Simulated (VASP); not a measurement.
# Hf2H3 (P6/mmm) in VASP: single point with PBE+U

Aim: the single point of Hf2H3 with PBE+U.

Everything below comes from runs of VASP 6.6.1. Logs are shortened: lines on timing, memory, paths and dates and some standing lists are left out, and cuts for length are marked.

### 1 The cell of the first run

It takes space group P6/mmm (No. 191, hexagonal). The conventional cell has a = 3.177 Å, b = 3.177 Å, c = 6.608 Å, α = 90.00°, β = 90.00°, γ = 120.00°. Within 2.4 Å of Hf (site symmetry 6mm) lie 7 H at 1.79 to 2.38 Å. H (site symmetry -6m2) has 3 H at 1.83 Å and 6 Hf at 2.38 Å within 2.4 Å. H (site symmetry 6/mmm) has 2 Hf at 1.79 Å within 2.4 Å.

### 2 Single point, PBE+U

File INCAR:

```
PREC = Accurate
ENCUT = 500
EDIFF = 1E-6
ISMEAR = 0
SIGMA = 0.1
LREAL = False
LASPH = True
NELM = 200
ALGO = Normal
ISIF = 2
LWAVE = False
LCHARG = True
LMAXMIX = 4
LDAU = True
LDAUTYPE = 2
LDAUL = 2 -1
LDAUU = 8 0
LDAUJ = 0 0
LDAUPRINT = 1
GGA = PE
LELF = True
LVHAR = True
NBANDS = 20
GGA_COMPAT = False
```

File KPOINTS:

```
Automatic mesh
0
Gamma
  12 12 6
```

File POSCAR:

```
Hf2H3
1.0
    3.1772649256      0.0000000000      0.0000000000
   -1.5886324628      2.7515921401      0.0000000000
    0.0000000000      0.0000000000      6.6083381110
Hf H
2 3
Direct
    0.0000000000      0.0000000000      0.2283987692
    0.0000000000      0.0000000000      0.7716012308
    0.3333333333      0.6666666667      0.0000000000
    0.6666666667      0.3333333333      0.0000000000
    0.0000000000      0.0000000000      0.5000000000
```

Potentials or basis: VASP PAW PBE potentials, release 64 (Hf_pv, H).

Command:

```bash
$ cat potpaw_PBE.64/Hf_pv/POTCAR potpaw_PBE.64/H/POTCAR > POTCAR
$ mpirun -np 1 vasp_std > vasp.out
```

OUTCAR:

```text
PREC = Accurate
   ENCUT = 500
   EDIFF = 1E-6
   ISMEAR = 0
   LREAL = False
   LASPH = True
   NELM = 200
   ISIF = 2
   GGA = PE

 ion  position               nearest neighbor table
   1  0.000  0.000  0.228-   5 1.79   4 2.38   3 2.38   3 2.38   4 2.38   4 2.38   3 2.38   2 3.02
                             2 3.59
   2  0.000  0.000  0.772-   5 1.79   4 2.38   3 2.38   3 2.38   4 2.38   4 2.38   3 2.38   1 3.02
                             1 3.59
   3  0.333  0.667  0.000-   1 2.38   2 2.38   1 2.38   2 2.38   1 2.38   2 2.38
   4  0.667  0.333  0.000-   1 2.38   2 2.38   1 2.38   2 2.38   1 2.38   2 2.38
   5  0.000  0.000  0.500-   1 1.79   2 1.79

  LATTYP: Found a hexagonal cell.
 ALAT       =     3.1772649256
 C/A-ratio  =     2.0798826241

  Lattice vectors:

 A1 = (   3.1772649256,   0.0000000000,   0.0000000000)
 A2 = (  -1.5886324628,   2.7515921401,   0.0000000000)
 A3 = (   0.0000000000,   0.0000000000,   6.6083381110)

Analysis of symmetry for initial positions (statically):
=====================================================================
 Subroutine PRICEL returns:
 Original cell was already a primitive cell.

 Routine SETGRP: Setting up the symmetry group for a
 hexagonal supercell.

 Subroutine GETGRP returns: Found 24 space group operations
 (whereof 24 operations were pure point group operations)
 out of a pool of 24 trial point group operations.

The static configuration has the point symmetry D_6h.

Analysis of symmetry for dynamics (positions and initial velocities):
=====================================================================
 Subroutine PRICEL returns:
 Original cell was already a primitive cell.

 Routine SETGRP: Setting up the symmetry group for a
 hexagonal supercell.

 Subroutine GETGRP returns: Found 24 space group operations
 (whereof 24 operations were pure point group operations)
 out of a pool of 24 trial point group operations.

The dynamic configuration has the point symmetry D_6h.

 Subroutine INISYM returns: Found 24 space group operations
 (whereof 24 operations are pure point group operations),
 and found     1 'primitive' translations

----------------------------------------------------------------------------------------

                                     Primitive cell

  volume of cell :      57.7736

  direct lattice vectors                    reciprocal lattice vectors
     3.177264926  0.000000000  0.000000000     0.314736109  0.181712977  0.000000000
    -1.588632463  2.751592140  0.000000000     0.000000000  0.363425955  0.000000000
     0.000000000  0.000000000  6.608338111     0.000000000  0.000000000  0.151323976

  length of vectors
     3.177264926  3.177264926  6.608338111     0.363425955  0.363425955  0.151323976

  position of ions in fractional coordinates (direct lattice)
     0.000000000  0.000000000  0.228398769
     0.000000000  0.000000000  0.771601231
     0.333333333  0.666666667  0.000000000
     0.666666667  0.333333333  0.000000000
     0.000000000  0.000000000  0.500000000

  ion indices of the primitive-cell ions
   primitive index   ion index
                 1           1
                 2           2
                 3           3
                 4           4
                 5           5

----------------------------------------------------------------------------------------

 KPOINTS: Automatic mesh

[... 103 lines left out ...]
 Gauss-broadening in eV      SIGMA  =   0.10
  energy-cutoff  :      500.00
  volume of cell :       57.77
 maximum number of plane-waves:      1480
 NGX is ok and might be reduce to    24

atom =   1  type =  1  l = 2

 onsite density matrix

spin component  1

  0.1192  0.0000 -0.0000  0.0000 -0.0000
  0.0000  0.0572  0.0000  0.0000  0.0000
 -0.0000  0.0000  0.2994  0.0000 -0.0000
  0.0000  0.0000  0.0000  0.0572 -0.0000
 -0.0000  0.0000 -0.0000 -0.0000  0.1192

spin component  2

  0.1192  0.0000 -0.0000  0.0000 -0.0000
  0.0000  0.0572  0.0000  0.0000  0.0000
 -0.0000  0.0000  0.2994  0.0000 -0.0000
  0.0000  0.0000  0.0000  0.0572 -0.0000
 -0.0000  0.0000 -0.0000 -0.0000  0.1192

 occupancies and eigenvectors

  o =  0.0572  v =  0.0000 -1.0000  0.0000  0.0000 -0.0000  0.0000  0.0000  0.0000  0.0000  0.0000      0.0000  0.0000  0.0000  0.0000  0.0000  0.0000  0.0000  0.0000  0.0000  0.0000
  o =  0.0572  v =  0.0000  0.0000  0.0000  0.0000  0.0000  0.0000 -1.0000  0.0000  0.0000 -0.0000      0.0000  0.0000  0.0000  0.0000  0.0000  0.0000  0.0000  0.0000  0.0000  0.0000
  o =  0.0572  v =  0.0000 -0.0000 -0.0000 -1.0000  0.0000  0.0000  0.0000  0.0000  0.0000  0.0000      0.0000  0.0000  0.0000  0.0000  0.0000  0.0000  0.0000  0.0000  0.0000  0.0000
  o =  0.0572  v =  0.0000  0.0000  0.0000  0.0000  0.0000  0.0000 -0.0000 -0.0000 -1.0000  0.0000      0.0000  0.0000  0.0000  0.0000  0.0000  0.0000  0.0000  0.0000  0.0000  0.0000
  o =  0.1192  v =  0.0000  0.0000  0.0000  0.0000  0.0000 -0.1130  0.0000 -0.0000  0.0000 -0.9936      0.0000  0.0000  0.0000  0.0000  0.0000  0.0000  0.0000  0.0000  0.0000  0.0000
  o =  0.1192  v = -0.1130  0.0000 -0.0000  0.0000 -0.9936  0.0000  0.0000  0.0000  0.0000  0.0000      0.0000  0.0000  0.0000  0.0000  0.0000  0.0000  0.0000  0.0000  0.0000  0.0000
  o =  0.1192  v =  0.0000  0.0000  0.0000  0.0000  0.0000 -0.9936 -0.0000  0.0000 -0.0000  0.1130      0.0000  0.0000  0.0000  0.0000  0.0000  0.0000  0.0000  0.0000  0.0000  0.0000
  o =  0.1192  v = -0.9936 -0.0000  0.0000 -0.0000  0.1130  0.0000  0.0000  0.0000  0.0000  0.0000      0.0000  0.0000  0.0000  0.0000  0.0000  0.0000  0.0000  0.0000  0.0000  0.0000
  o =  0.2994  v =  0.0000 -0.0000 -1.0000  0.0000  0.0000  0.0000  0.0000  0.0000  0.0000  0.0000      0.0000  0.0000  0.0000  0.0000  0.0000  0.0000  0.0000  0.0000  0.0000  0.0000
  o =  0.2994  v =  0.0000  0.0000  0.0000  0.0000  0.0000  0.0000 -0.0000 -1.0000  0.0000  0.0000      0.0000  0.0000  0.0000  0.0000  0.0000  0.0000  0.0000  0.0000  0.0000  0.0000

atom =   2  type =  1  l = 2

 onsite density matrix

spin component  1

  0.1192 -0.0000  0.0000 -0.0000 -0.0000
 -0.0000  0.0572 -0.0000  0.0000  0.0000
  0.0000 -0.0000  0.2994  0.0000 -0.0000
 -0.0000  0.0000  0.0000  0.0572 -0.0000
 -0.0000  0.0000 -0.0000 -0.0000  0.1192

spin component  2

  0.1192 -0.0000  0.0000 -0.0000 -0.0000
 -0.0000  0.0572 -0.0000  0.0000  0.0000
  0.0000 -0.0000  0.2994  0.0000 -0.0000
 -0.0000  0.0000  0.0000  0.0572 -0.0000
 -0.0000  0.0000 -0.0000 -0.0000  0.1192

 occupancies and eigenvectors

  o =  0.0572  v = -0.0000 -1.0000  0.0000  0.0000 -0.0000  0.0000  0.0000  0.0000  0.0000  0.0000      0.0000  0.0000  0.0000  0.0000  0.0000  0.0000  0.0000  0.0000  0.0000  0.0000
  o =  0.0572  v =  0.0000  0.0000  0.0000  0.0000  0.0000 -0.0000 -1.0000  0.0000  0.0000 -0.0000      0.0000  0.0000  0.0000  0.0000  0.0000  0.0000  0.0000  0.0000  0.0000  0.0000
  o =  0.0572  v = -0.0000 -0.0000 -0.0000 -1.0000  0.0000  0.0000  0.0000  0.0000  0.0000  0.0000      0.0000  0.0000  0.0000  0.0000  0.0000  0.0000  0.0000  0.0000  0.0000  0.0000
  o =  0.0572  v =  0.0000  0.0000  0.0000  0.0000  0.0000 -0.0000 -0.0000 -0.0000 -1.0000  0.0000      0.0000  0.0000  0.0000  0.0000  0.0000  0.0000  0.0000  0.0000  0.0000  0.0000
  o =  0.1192  v =  0.0000  0.0000  0.0000  0.0000  0.0000  0.7515 -0.0000  0.0000 -0.0000  0.6598      0.0000  0.0000  0.0000  0.0000  0.0000  0.0000  0.0000  0.0000  0.0000  0.0000
  o =  0.1192  v =  0.7515 -0.0000  0.0000 -0.0000  0.6598  0.0000  0.0000  0.0000  0.0000  0.0000      0.0000  0.0000  0.0000  0.0000  0.0000  0.0000  0.0000  0.0000  0.0000  0.0000
  o =  0.1192  v =  0.0000  0.0000  0.0000  0.0000  0.0000  0.6598  0.0000 -0.0000 -0.0000 -0.7515      0.0000  0.0000  0.0000  0.0000  0.0000  0.0000  0.0000  0.0000  0.0000  0.0000
  o =  0.1192  v =  0.6598  0.0000 -0.0000 -0.0000 -0.7515  0.0000  0.0000  0.0000  0.0000  0.0000      0.0000  0.0000  0.0000  0.0000  0.0000  0.0000  0.0000  0.0000  0.0000  0.0000
  o =  0.2994  v = -0.0000 -0.0000 -1.0000 -0.0000  0.0000  0.0000  0.0000  0.0000  0.0000  0.0000      0.0000  0.0000  0.0000  0.0000  0.0000  0.0000  0.0000  0.0000  0.0000  0.0000
  o =  0.2994  v =  0.0000  0.0000  0.0000  0.0000  0.0000 -0.0000 -0.0000 -1.0000 -0.0000  0.0000      0.0000  0.0000  0.0000  0.0000  0.0000  0.0000  0.0000  0.0000  0.0000  0.0000

 number of electron      23.0000001 magnetization

 Free energy of the ion-electron system (eV)
  ---------------------------------------------------
  ext. energy  EPLUGINS =         0.00000000
  ---------------------------------------------------
  free energy    TOTEN  =       -19.06509308 eV

  energy without entropy =      -19.05361855  energy(sigma->0) =      -19.05935581

 E-fermi :   5.2446     XC(G=0): -10.7907

 val. band max:        5.2378377284   @ k =   0.2500   0.1667   0.1667
 cond. band min:       5.2536692354   @ k =   0.3333   0.3333   0.1667
 fundamental gap:      0.0158315070
 Fermi energy:         5.2446155014

 k-point     1 :       0.0000    0.0000    0.0000
  band No.  band energies     occupation
      1     -27.9077      2.00000
      2     -27.4569      2.00000
      3     -27.4161      2.00000
      4     -27.4161      2.00000
      5     -27.3823      2.00000
      6     -27.3823      2.00000
[... 541 lines left out ...]
     19      10.8609      0.00000
     20      11.4184      0.00000

 [... further k-points ...]

------------------------ aborting loop because EDIFF is reached ----------------------------------------

  FORCE on cell =-STRESS in cart. coord.  units (eV):
  Direction    XX          YY          ZZ          XY          YZ          ZX
  --------------------------------------------------------------------------------------
  -------------------------------------------------------------------------------------
  Total        6.8724790      6.8724790      6.1748815      0.0000000     -0.0000000      0.0000000
  in kB      190.5874330    190.5874330    171.2416743      0.0000000     -0.0000000      0.0000000
  external PRESSURE =     184.1388468 kB  Pullay stress =       0.0000000 kB

 VOLUME and BASIS-vectors are now :
 -----------------------------------------------------------------------------
  energy-cutoff  :      500.00
  volume of cell :       57.77
      direct lattice vectors                 reciprocal lattice vectors
     3.177264926  0.000000000  0.000000000     0.314736109  0.181712977  0.000000000
    -1.588632463  2.751592140  0.000000000     0.000000000  0.363425955  0.000000000
     0.000000000  0.000000000  6.608338111     0.000000000  0.000000000  0.151323976

 POSITION                                       TOTAL-FORCE (eV/Angst)
 -----------------------------------------------------------------------------------
      0.00000      0.00000      1.50934         0.000000     -0.000000      0.379298
      0.00000      0.00000      5.09900        -0.000000      0.000000     -0.379298
     -0.00000      1.83439      0.00000         0.000000     -0.000000      0.000000
      1.58863      0.91720      0.00000        -0.000000      0.000000     -0.000000
      0.00000      0.00000      3.30417        -0.000000     -0.000000     -0.000000
 -----------------------------------------------------------------------------------
    total drift:                                0.000000      0.000000      0.000000

  FREE ENERGIE OF THE ION-ELECTRON SYSTEM (eV)
  ---------------------------------------------------
  free  energy   TOTEN  =       -19.0650930804 eV

  energy  without entropy=      -19.0536185468  energy(sigma->0) =      -19.05935581
```

It took 65 s on 1 thread of Intel Xeon (Emerald Rapids), shared host; peak memory 0.22 GiB.

Results:

```yaml
Free_energy: -19.0651 eV
Pressure: 18.4 GPa
Largest_force: 0.379 eV/Å
Band_gap_on_the_k_mesh: zero (an odd number of electrons rules out a gap without spin polarisation)
```

Forces on the atoms (eV/Å):
```
Hf   0.000  0.000  0.379
Hf   0.000  0.000 -0.379
H    0.000  0.000  0.000
H    0.000  0.000  0.000
H    0.000  0.000  0.000
```

Stress tensor (GPa, compression positive):
```
19.06  0.00  0.00
 0.00 19.06  0.00
 0.00  0.00 17.12
```

Eigenvalues of the final occupation matrices:
```csv
site,spin,trace,eigenvalues
site 1 d,1,0.65,0.06 0.06 0.12 0.12 0.30
site 1 d,2,0.65,0.06 0.06 0.12 0.12 0.30
site 2 d,1,0.65,0.06 0.06 0.12 0.12 0.30
site 2 d,2,0.65,0.06 0.06 0.12 0.12 0.30
```

Caveat: the cell stands under pressure; spin-orbit coupling is left out, which moves the levels of the heavy elements; an odd number of electrons without spin polarisation forces a metal; a magnetic or distorted state may lie lower; U without spin polarisation on a metal has little footing; the U is typed as a test and isn't derived for this compound.
